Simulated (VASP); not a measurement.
Set up this calculation in VASP 6.6.1, as the native input.

| Quantity | Value |
| --- | --- |
| Task | relaxation of cell and atoms |
| Functional | PBEsol |
| Potentials or basis | VASP PAW PBE potentials, release 64 (Ir, Ga_d, Si) |
| Cutoff | 600 eV |
| k mesh | 6 × 6 × 8 |
| Occupations | fermi-dirac, width 0.1 eV |
| Spin | no spin polarisation |
| Dipole correction | no |
| Further INCAR settings | ALGO = Normal; EDIFF = 1e-06; IBRION = 2; EDIFFG = -0.01; NSW = 60; ISIF = 3 |

The structure of GaSi2Ir3 lies in POSCAR:

```
GaSi2Ir3
1.0
    2.8512050000      4.9384320000      0.0000000000
   -2.8512050000      4.9384320000      0.0000000000
    0.0000000000      0.0000000000      3.3785380000
Ir Ga Si
3 1 2
Direct
    0.5000000000      0.5000000000      0.5000000000
    0.5000000000      0.0000000000      0.5000000000
    0.0000000000      0.5000000000      0.5000000000
    0.0000000000      0.0000000000      0.0000000000
    0.3333000000      0.3334000000      0.0000000000
    0.6666000000      0.6667000000      0.0000000000
```

These files were run (other wordings do the same):

INCAR

```
SYSTEM = GaSi2Ir3
  PREC = Accurate
  ENCUT = 600
  EDIFF = 1E-6
  ISMEAR = -1
  SIGMA = 0.1
  LREAL = .FALSE.
  LASPH = .TRUE.
  NELM = 100
  ALGO = Normal
  ISIF = 3
  LWAVE = .FALSE.
  LCHARG = .FALSE.
  GGA = PS
  IBRION = 2
  NSW = 60
  EDIFFG = -0.01
```

KPOINTS

```
regular mesh
0
G
  6 6 8
  0 0 0
```

Potentials or basis: VASP PAW PBE potentials, release 64 (Ir, Ga_d, Si).

Launch:

```sh
$ cat potpaw_PBE.64/Ir/POTCAR potpaw_PBE.64/Ga_d/POTCAR potpaw_PBE.64/Si/POTCAR > POTCAR
$ mpirun -np 1 vasp_std > vasp.out
```

It gave:

```
Relaxed volume                        : 15.80 Å³/atom
Relaxed cell                          : a = 5.448 Å, b = 5.448 Å, c = 3.688 Å, α = 90.00°, β = 90.00°, γ = 60.00°
Space group after relaxing (to 0.1 Å) : P6/mmm (No. 191)
Energy gained by relaxing             : 85.3 meV/atom
Ionic steps                           : 9
Pressure after relaxing               : 0.0 GPa
Band gap on the k mesh                : zero (bands 24 and 25 overlap by 2.03 eV)
```

Caveat: the PAW data sets were made with another functional, which shifts forces and pressure a little; spin-orbit coupling is left out, which moves the levels of the heavy elements.

Wall time 18 min on 1 thread of Intel Xeon 8259CL, on a shared host, peak memory 0.4 GiB.
